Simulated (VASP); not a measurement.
# Si (I4/mmm) in VASP: further runs, part 2 of 2

VASP 6.6.1.

**3. Single point, PBE0**

Contents of POSCAR:

```
Si
1.0
   -3.3254442900      3.3254442900      1.9223856600
    3.3254442900     -3.3254442900      1.9223856600
    3.3254442900      3.3254442900     -1.9223856600
Si
4
Direct
    0.8211989400      0.1788010600      0.0000000000
    0.1788010600      0.8211989400      0.0000000000
    0.8211989400      0.8211989400      0.6423978800
    0.1788010600      0.1788010600      0.3576021200
```

Contents of INCAR.step1:

```
ALGO = Normal ; EDIFF = 1E-5
ENCUT = 520 ; GGA = PE
ISIF = 2 ; ISMEAR = -1
KPAR = 2 ; LASPH = T
LCHARG = F ; LREAL = F
LWAVE = T ; NBANDS = 16
NELM = 100 ; PREC = Accurate
SIGMA = 0.05
```

Contents of INCAR.step2:

```
AEXX = 0.25 ; ALGO = Normal
EDIFF = 1E-7 ; ENCUT = 520
GGA = PE ; ISIF = 2
ISMEAR = -1 ; ISTART = 1
KPAR = 2 ; LASPH = T
LCHARG = F ; LHFCALC = T
LREAL = F ; LWAVE = F
NBANDS = 16 ; NELM = 100
PREC = Accurate ; PRECFOCK = Normal
SIGMA = 0.05
```

Contents of KPOINTS:

```
k-points
0
Gamma
  6 6 6
```

Potentials or basis: VASP PAW PBE potentials, release 64 (Si).

Started as:

```console
> cat potpaw_PBE.64/Si/POTCAR > POTCAR
> cp INCAR.step1 INCAR
> mpirun -np 2 vasp_std > vasp.out
> cp INCAR.step2 INCAR
> mpirun -np 2 vasp_std > vasp.out
```

OUTCAR:

```text
AEXX = 0.25
   EDIFF = 1E-7
   ENCUT = 520
   GGA = PE
   ISIF = 2
   ISMEAR = -1
   ISTART = 1
   LASPH = T
   LHFCALC = T
   LREAL = F
   NELM = 100
   PREC = Accurate
   PRECFOCK = Normal

 ion  position               nearest neighbor table
   1  0.821  0.179  0.000-   2 2.34   2 2.34   4 2.38   3 2.38
   2  0.179  0.821  0.000-   1 2.34   1 2.34   4 2.38   3 2.38
   3  0.821  0.821  0.642-   4 2.34   4 2.34   1 2.38   2 2.38
   4  0.179  0.179  0.358-   3 2.34   3 2.34   2 2.38   1 2.38

[... 663 lines left out ...]
  FORCE on cell =-STRESS in cart. coord.  units (eV):
  Direction    XX          YY          ZZ          XY          YZ          ZX
  --------------------------------------------------------------------------------------
  -------------------------------------------------------------------------------------
  Total       -0.3029104     -0.3029104     -0.2383001      0.0000000      0.0000000      0.0000000
  in kB       -5.7072245     -5.7072245     -4.4898819      0.0000000      0.0000000      0.0000000
  external PRESSURE =      -5.3014437 kB  Pullay stress =       0.0000000 kB

 VOLUME and BASIS-vectors are now :
 -----------------------------------------------------------------------------
  energy-cutoff  :      520.00
  volume of cell :       85.04
      direct lattice vectors                 reciprocal lattice vectors
    -3.325444290  3.325444290  1.922385660     0.000000000  0.150355849  0.260093492
     3.325444290 -3.325444290  1.922385660     0.150355849  0.000000000  0.260093492
     3.325444290  3.325444290 -1.922385660     0.150355849  0.150355849  0.000000000

 POSITION                                       TOTAL-FORCE (eV/Angst)
 -----------------------------------------------------------------------------------
     -2.13626      2.13626      1.92239        -0.021369      0.021369     -0.000000
      2.13626     -2.13626      1.92239         0.021369     -0.021369     -0.000000
      2.13626      2.13626      1.92239         0.021369      0.021369     -0.000000
      1.18919      1.18919     -0.00000        -0.021369     -0.021369      0.000000
 -----------------------------------------------------------------------------------
    total drift:                                0.000000     -0.000000      0.000000

  FREE ENERGIE OF THE ION-ELECTRON SYSTEM (eV)
  ---------------------------------------------------
  free  energy   TOTEN  =       -26.6829463232 eV

  energy  without entropy=      -26.6829463086  energy(sigma->0) =      -26.68294632
```

OUTCAR.step1:

```text
EDIFF = 1E-5
   ENCUT = 520
   GGA = PE
   ISIF = 2
[... 686 lines left out ...]
     -2.13626      2.13626      1.92239        -0.004838      0.004838      0.000000
      2.13626     -2.13626      1.92239         0.004838     -0.004838      0.000000
      2.13626      2.13626      1.92239         0.004838      0.004838     -0.000000
      1.18919      1.18919     -0.00000        -0.004838     -0.004838     -0.000000
 -----------------------------------------------------------------------------------
    total drift:                               -0.000000     -0.000000      0.000000

  FREE ENERGIE OF THE ION-ELECTRON SYSTEM (eV)
  ---------------------------------------------------
  free  energy   TOTEN  =       -21.2808906887 eV

  energy  without entropy=      -21.2804476236  energy(sigma->0) =      -21.28066916
```

OSZICAR.step1:

```text
N       E                     dE             d eps       ncg     rms          rms(c)
DAV:   1     0.259239638119E+02    0.25924E+02   -0.59950E+03   960   0.818E+02
DAV:   2    -0.198221610071E+02   -0.45746E+02   -0.41179E+02  1328   0.118E+02
DAV:   3    -0.216891018262E+02   -0.18669E+01   -0.18509E+01  1272   0.226E+01
DAV:   4    -0.217125537670E+02   -0.23452E-01   -0.23448E-01  1200   0.323E+00
DAV:   5    -0.217130308688E+02   -0.47710E-03   -0.47708E-03  1296   0.438E-01    0.682E+00
DAV:   6    -0.214058585555E+02    0.30717E+00   -0.14669E-01  1096   0.184E+00    0.414E+00
DAV:   7    -0.212765371436E+02    0.12932E+00   -0.26502E-01  1192   0.250E+00    0.359E-01
DAV:   8    -0.212796809841E+02   -0.31438E-02   -0.26214E-02  1112   0.864E-01    0.171E-01
DAV:   9    -0.212806244895E+02   -0.94351E-03   -0.17567E-03  1280   0.235E-01    0.929E-02
DAV:  10    -0.212808360102E+02   -0.21152E-03   -0.29738E-04  1184   0.877E-02    0.367E-02
DAV:  11    -0.212808884721E+02   -0.52462E-04   -0.71514E-05  1248   0.461E-02    0.675E-03
DAV:  12    -0.212808906887E+02   -0.22166E-05   -0.26476E-06   880   0.937E-03
   1 F= -.21280891E+02 E0= -.21280669E+02  d E =-.443065E-03
```

Run time: 2.3 h. Hardware: 2 MPI ranks of Intel Xeon Platinum 8259CL at 2.50GHz (Skylake/Cascade Lake), shared host; peak memory 0.27 GiB.

What came out:

- Free energy: -26.6829 eV
- Pressure: -0.5 GPa
- Largest force: 0.030 eV/Å
- Band gap on the k mesh: 1.45 eV (least direct gap 1.62 eV)

Forces in eV/Å, atoms in the order of the input:
```
Si  -0.021  0.021  0.000
Si   0.021 -0.021  0.000
Si   0.021  0.021  0.000
Si  -0.021 -0.021  0.000
```

Stress tensor (GPa, compression positive):
```
-0.57  0.00  0.00
 0.00 -0.57  0.00
 0.00  0.00 -0.45
```

Caveat: the PAW data sets were made with another functional, which shifts forces and pressure a little. A k mesh can miss the band edges.
